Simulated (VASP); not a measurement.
The system is Mn.

```
CELL_PARAMETERS angstrom
-1.43214 1.43214 1.43214
1.43214 -1.43214 1.43214
1.43214 1.43214 -1.43214
ATOMIC_POSITIONS crystal
Mn 0.00000 0.00000 0.00000
```

This isn't the form of Mn at room conditions, which is a 58-atom cubic cell.

| Property | Result |
| --- | --- |
| Program | VASP 6.6.1 |
| Task | relaxation of cell and atoms |
| Functional | revPBE |
| Potentials or basis | VASP PAW PBE potentials, release 64 (Mn_pv) |
| Cutoff | 600 eV |
| k mesh | 15 × 15 × 15 |
| Occupations | fermi-dirac, width 0.1 eV |
| Spin | no spin polarisation |

At the start: pressure -15.5 GPa; volume 11.75 Å³/atom.

Task: How do energy, volume and symmetry change on relaxing?

Result: Over 4 steps the energy falls by 40.7 meV/atom and the volume is 10.97 Å³/atom (-6.7 %); space group Im-3m (No. 229, to 0.1 Å) before and after.

The path:
```
step  energy change (eV)  largest force (eV/Å)  pressure (GPa)  volume (Å³)
   1              0.0000                0.0000          -15.52        11.75
   2              0.0573                0.0000           33.01         9.92
   3             -0.0407                0.0000           -0.46        10.98
   4             -0.0407                0.0000           -0.06        10.97
```

Final structure:
```
Mn
1.0
    -1.39956    1.39956    1.39956
     1.39956   -1.39956    1.39956
     1.39956    1.39956   -1.39956
Mn
1
Direct
  0.00000 0.00000 0.00000
```

Caveat: the PAW data sets were made with another functional, which shifts forces and pressure a little; the run has no spin polarisation.

Timing: the revPBE cell relaxation behind this took 49 s of wall time on one MPI rank of Intel Xeon Platinum 8259CL (Skylake/Cascade Lake). The command was `mpirun -np 1 vasp_std > vasp.out`. The host was shared with other jobs.
